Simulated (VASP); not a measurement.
Here is a VASP 6.6.1 calculation.

The input INCAR:

```
SYSTEM = SnSe2
ALGO = Normal
DIPOL = 0.5 0.5 0.500
EDIFF = 1E-6
ENCUT = 400
GGA = PE
GGA_COMPAT = .False.
IDIPOL = 3
ISIF = 2
ISMEAR = 0
IVDW = 12
LASPH = .True.
LCHARG = .True.
LDIPOL = .True.
LELF = .True.
LREAL = .False.
LVACPOTAV = .True.
LVHAR = .True.
LWAVE = .False.
NBANDS = 20
NELM = 120
NELMDL = -8
PREC = Accurate
SIGMA = 0.1
```

The input KPOINTS:

```
k-points
0
Gamma
  6 6 1
  0 0 0
```

POSCAR

```
SnSe2
1.0
    3.3543298400      0.0000000000      0.0000000000
   -1.6771649200      2.9049348541      0.0000000000
    0.0000000000      0.0000000000     32.0000000000
Sn Se
1 2
Direct
    0.0000000000      0.0000000000      0.5000000000
    0.3333333333      0.6666666667      0.5492049680
    0.3333333333      0.6666666667      0.4507950320
```

Potentials or basis: VASP PAW PBE potentials, release 64 (Sn_d, Se).

Launch:

```bash
$ cat potpaw_PBE.64/Sn_d/POTCAR potpaw_PBE.64/Se/POTCAR > POTCAR
$ mpirun -np 1 vasp_std > vasp.out
```

Question: What does it give for the dispersion energy per atom?

Answer: -0.332 eV.

Question: Estimate the band gap on the k mesh.

Answer: Zero (bands 13 and 14 overlap by 0.13 eV).

Question: Predict the work function of the lower face.

Answer: 4.93 eV.

Forces on the atoms (eV/Å):
```
Sn   0.000  0.000  0.000
Se   0.000  0.000  4.503
Se   0.000  0.000 -4.503
```

Caveat: the k points lie up to 0.36 Å⁻¹ apart; spin-orbit coupling is left out, which moves the levels of the heavy elements.

Time and hardware: the PBE+D3(BJ) single point behind this (3 atoms in its input) took 50 s of wall time on one MPI rank of AMD EPYC 9R45 (Zen 5). The host was shared, so the time is rough.
